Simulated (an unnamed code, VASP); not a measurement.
## SiGe: VASP beside the unnamed code

```
CELL_PARAMETERS angstrom
3.87932 0.00000 0.00000
-1.93966 3.35959 0.00000
0.00000 0.00000 5.85350
ATOMIC_POSITIONS crystal
Si 0.66667 0.33333 0.87450
Si 0.33333 0.66667 0.37450
Ge 0.66667 0.33333 0.50050
Ge 0.33333 0.66667 0.00050
```

Alike in both runs: task single point; functional LDA; k mesh 12 × 12 × 6; occupations gaussian, width 0.03 eV; no spin polarisation.

|  | VASP | unnamed code |
| --- | --- | --- |
| version | VASP 6.6.1 | unnamed code |
| potentials or method | VASP PAW LDA potentials, release 64 (Si, Ge_d), cutoff 520 eV | scalar-relativistic, plane waves, PAW |
| valence electrons in the cell | 36 | 36 |

VASP gave:

```
gap on the k mesh at the Fermi level (eV)                     : none
pressure (GPa)                                                : 10.2
traceless stress, the component that is largest in VASP (GPa) : 18.65
rms of the force components (eV/Å)                            : 0.941
```

Problem. Which values does the unnamed code return?

Solution. gap on the k mesh at the Fermi level (eV): none; pressure (GPa): 10.1; traceless stress, the component that is largest in VASP (GPa): 18.62; rms of the force components (eV/Å): 0.940.

LDA's correlation is that of Perdew and Zunger in VASP and of Perdew and Wang (1992) in the unnamed code. Atom by atom the forces differ by 0.001 eV/Å (rms over components). A gap of «none» marks a metal or a gap that the smearing closes.

Cost of the runs:

- unnamed code: 26 s of wall time on 1 thread of an Arm Neoverse N1, started by `dft run input.yaml --threads 1 --pin off --max-ram 2048MiB --backend cpu --events-out ev --progress --plain --runs-dir out`.

Each time is that of a single run on a shared host, so it is rough. A run may also have computed things that aren't shown. The unnamed code was a development build. These times show the scale of the cost.
